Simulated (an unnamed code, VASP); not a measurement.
## Two plane-wave programs on WS2

INCAR

```
PREC     = Accurate       # precision mode
ENCUT    = 520            # plane-wave cutoff, eV
EDIFF    = 1E-7           # SCF threshold, eV
ISMEAR   = 0              # smearing method
SIGMA    = 0.05           # smearing width, eV
LREAL    = False          # projectors in reciprocal space
LASPH    = True           # aspherical terms in the spheres
NELM     = 60             # most SCF steps
ALGO     = Normal         # electronic algorithm
ISIF     = 2              # what is computed and relaxed
LWAVE    = False          # write WAVECAR
LCHARG   = False          # write CHGCAR
LDIPOL   = True         
IDIPOL   = 3            
DIPOL    = 0.5 0.5 0.500
IBRION   = 2              # ionic algorithm
NSW      = 80             # ionic steps
EDIFFG   = -0.02          # ionic threshold
KPAR     = 4
```

The input KPOINTS:

```
regular mesh
0
Gamma
  9 9 1
```

File POSCAR:

```
WS2
1.0
    3.1267849871      0.0000000000      0.0000000000
   -1.5633924936      2.7078752310      0.0000000000
    0.0000000000      0.0000000000     36.3680309271
S W
8 4
Direct
    0.3333333333      0.6666666667      0.2062250776
    0.3333333333      0.6666666667      0.2921241521
    0.6666666667      0.3333333333      0.3734420010
    0.6666666667      0.3333333333      0.4593410755
    0.3333333333      0.6666666667      0.5406589245
    0.3333333333      0.6666666667      0.6265579990
    0.6666666667      0.3333333333      0.7078758479
    0.6666666667      0.3333333333      0.7937749224
    0.6666666667      0.3333333333      0.2491746149
    0.3333333333      0.6666666667      0.4163915383
    0.6666666667      0.3333333333      0.5836084617
    0.3333333333      0.6666666667      0.7508253851
```

Input for the unnamed code:

```yaml
crystal:
  lattice:
    - [3.1267849871, 0.0, 0.0]
    - [-1.5633924936, 2.707875231, 0.0]
    - [0.0, 0.0, 36.3680309271]
  atoms:
    - { symbol: S, position: [0.3333333333, 0.6666666667, 0.2062250776] }
    - { symbol: W, position: [0.6666666667, 0.3333333333, 0.2491746149] }
    - { symbol: S, position: [0.3333333333, 0.6666666667, 0.2921241521] }
    - { symbol: S, position: [0.6666666667, 0.3333333333, 0.373442001] }
    - { symbol: W, position: [0.3333333333, 0.6666666667, 0.4163915383] }
    - { symbol: S, position: [0.6666666667, 0.3333333333, 0.4593410755] }
    - { symbol: S, position: [0.3333333333, 0.6666666667, 0.5406589245] }
    - { symbol: W, position: [0.6666666667, 0.3333333333, 0.5836084617] }
    - { symbol: S, position: [0.3333333333, 0.6666666667, 0.626557999] }
    - { symbol: S, position: [0.6666666667, 0.3333333333, 0.7078758479] }
    - { symbol: W, position: [0.3333333333, 0.6666666667, 0.7508253851] }
    - { symbol: S, position: [0.6666666667, 0.3333333333, 0.7937749224] }
basis:
  ecutwfc: 420
kpoints:
  mp_grid: { grid: [9, 9, 1] }
hamiltonian:
  xc: lda
scf:
  occupations: { method: gaussian, width: 0.05 }
output:
  forces: true
  eigenvalues: true
  write_density: true
  write_potential: true
  elf: true
  volumetric_format: npy
relax:
  adjacent_minimum: "off"
  f_tol: 0.02
  max_steps: 60
efield:
  axis: 3
  dipole_correction: true
  ramp_width: 0.04
```

Alike in both runs: task relaxation of the atoms; functional LDA; k mesh 9 × 9 × 1; occupations gaussian, width 0.05 eV; no spin polarisation.

|  | VASP | unnamed code |
| --- | --- | --- |
| version | VASP 6.6.1 | unnamed code |
| potentials or method | VASP PAW LDA potentials, release 64 (S, W_sv) | scalar-relativistic, plane waves, PAW |
| plane-wave cutoff (eV) | 520 | 420 |
| valence electrons in the cell | 104 | 104 |

```tsv
	VASP	unnamed code	unnamed code less VASP
gap on the k mesh at the Fermi level, each at its own relaxed structure (eV)	1.12	1.11	-0.012
```

LDA's correlation is that of Perdew and Zunger in VASP and of Perdew and Wang (1992) in the unnamed code. The unnamed code's warnings: xc potential rough in thin density.

Spin-orbit coupling is off throughout.

Time and hardware:

- unnamed code: 28 s of wall time on 4 threads of an Arm Neoverse N1, started by `dft run input.yaml --threads 4 --pin off --max-ram 8192MiB --backend cpu --events-out ev --progress --plain --runs-dir out`.

Each time is that of a single run on a host shared with other jobs, which can slow it. The unnamed code's time covers its whole relaxation, of 2 steps. The unnamed code was a development build. These times show the scale of the cost.
